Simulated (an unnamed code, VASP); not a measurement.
# Bi2Se3: VASP beside the unnamed code

```
CELL_PARAMETERS angstrom
2.09366 1.20877 10.43403
-2.09366 1.20877 10.43403
0.00000 -2.41755 10.43403
ATOMIC_POSITIONS crystal
Bi 0.39559 0.39559 0.39559
Bi 0.60441 0.60441 0.60441
Se 0.00000 0.00000 0.00000
Se 0.22103 0.22103 0.22103
Se 0.77897 0.77897 0.77897
```

Alike in both runs: task single point; functional PBE; k mesh 6 × 6 × 6; occupations gaussian, width 0.02 eV; no spin polarisation.

|  | VASP | unnamed code |
| --- | --- | --- |
| version | VASP 6.6.1 | unnamed code |
| potentials or method | VASP PAW PBE potentials, release 64 (Bi_d, Se) | scalar-relativistic, plane waves, PAW |
| plane-wave cutoff (eV) | 520 | 420 |
| valence electrons in the cell | 48 | 78 |

```tsv
	VASP	unnamed code	unnamed code less VASP
gap on the k mesh at the Fermi level (eV)	0.69	0.69	+0.003
least direct gap on the mesh (eV)	0.71	0.71	0.000
```

With one functional, cell and mesh, what is left measures potentials, basis and numerics. VASP's potentials hold 48 valence electrons a cell and the unnamed code's 78, so a difference there can come from the potentials and not from the codes.

Neither program's run includes spin-orbit coupling.

Cost of the runs:

|  | VASP | unnamed code |
| --- | --- | --- |
| wall time | not given | 45 s |
| run on | 1 core | 2 threads |
| processor | Intel Xeon 6975P-C (Granite Rapids) | AMD EPYC 7R43 (Zen 3) |
| launch command | `mpirun -np 1 vasp_std > vasp.out` | `dft run input.yaml --threads 2 --pin off --max-ram 5120MiB --backend cpu --events-out ev --progress --plain --runs-dir out` |

Each time is that of a single run on a host shared with other jobs, which can slow it. A run may also have computed things that aren't shown. The unnamed code was a development build. These times show the scale of the cost.
